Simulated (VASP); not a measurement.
Ni2Pt3: single point with PBE

Crystal: Ni2Pt3.

```
CELL_PARAMETERS angstrom
2.66789 0.00000 0.00000
-1.33395 2.31046 0.00000
0.00000 0.00000 22.19304
ATOMIC_POSITIONS crystal
Ni 0.33333 0.66667 0.05000
Ni 0.33333 0.66667 0.45000
Ni 0.66667 0.33333 0.55000
Ni 0.66667 0.33333 0.95000
Pt 0.33333 0.66667 0.25000
Pt 0.33333 0.66667 0.65000
Pt 0.33333 0.66667 0.85000
Pt 0.66667 0.33333 0.15000
Pt 0.66667 0.33333 0.35000
Pt 0.66667 0.33333 0.75000
```

```json
{"Program": "VASP 6.6.1", "Task": "single point", "Functional": "PBE", "Potentials or basis": "VASP PAW PBE potentials, release 64 (Ni, Pt)", "Cutoff": "520 eV", "k mesh": "6 × 6 × 1", "Occupations": "gaussian, width 0.1 eV", "Spin": "collinear spin, ferromagnetic start", "Starting moments": "[2.0, 2.0, 2.0, 2.0, 0.0, 0.0, 0.0, 0.0, 0.0, 0.0] μB"}
```

```
Pressure                                              : 13.9 GPa
Largest force                                         : 2.439 eV/Å
Band gap on the k mesh                                : zero (filled and empty bands overlap)
Net moment                                            : 3.98 μB per cell
Site moments                                          : Ni +0.79; Pt +0.11, +0.18 (each value once) μB
Valence electrons inside the program's atomic spheres : Ni 9.04; Pt 9.58, 9.50 (each value once)
```

Forces on the atoms (eV/Å):
```
Ni   0.000  0.000 -0.632
Ni   0.000  0.000  0.632
Ni   0.000  0.000 -0.632
Ni   0.000  0.000  0.632
Pt   0.000  0.000  0.000
Pt   0.000  0.000 -2.439
Pt   0.000  0.000  2.439
Pt   0.000  0.000 -2.439
Pt   0.000  0.000  2.439
Pt   0.000  0.000  0.000
```

Stress tensor (GPa, compression positive):
```
14.00  0.00  0.00
 0.00 14.00  0.00
 0.00  0.00 13.66
```

Levels at points of the mesh, in eV from the Fermi level:
Spin up:
```
           k point  band 51  band 52  band 53  band 54  band 55  band 56  band 57  band 58  band 59  band 60
(0.00, 0.00, 0.00)    -0.97    -0.77    -0.77    -0.73    -0.73    -0.54    -0.39    -0.39    -0.38    -0.38
(0.50, 0.00, 0.00)     0.72     0.75     0.75     1.34     1.94     2.27     2.51     2.76     3.65     3.76
```
Spin down:
```
           k point  band 47  band 48  band 49  band 50  band 51  band 52  band 53  band 54  band 55  band 56
(0.00, 0.00, 0.00)    -0.73    -0.56    -0.54    -0.54    -0.32    -0.32    -0.17    -0.17    -0.06    -0.06
(0.50, 0.00, 0.00)     0.65     0.65     0.67     0.68     0.77     0.84     1.09     1.61     2.10     2.34
```

Run time: 6.5 min on 1 thread of Intel(R) Xeon(R) Platinum 8259CL CPU @ 2.50GHz (Skylake/Cascade Lake), on a shared host, peak memory 0.34 GiB.

Caveat: the k points lie up to 0.45 Å⁻¹ apart, too coarse for converged energies and pressures of a metal; spin-orbit coupling is left out, which moves the levels of the heavy elements; forces of over 1 eV/Å act on the atoms, so gaps and moduli don't describe the material at rest.
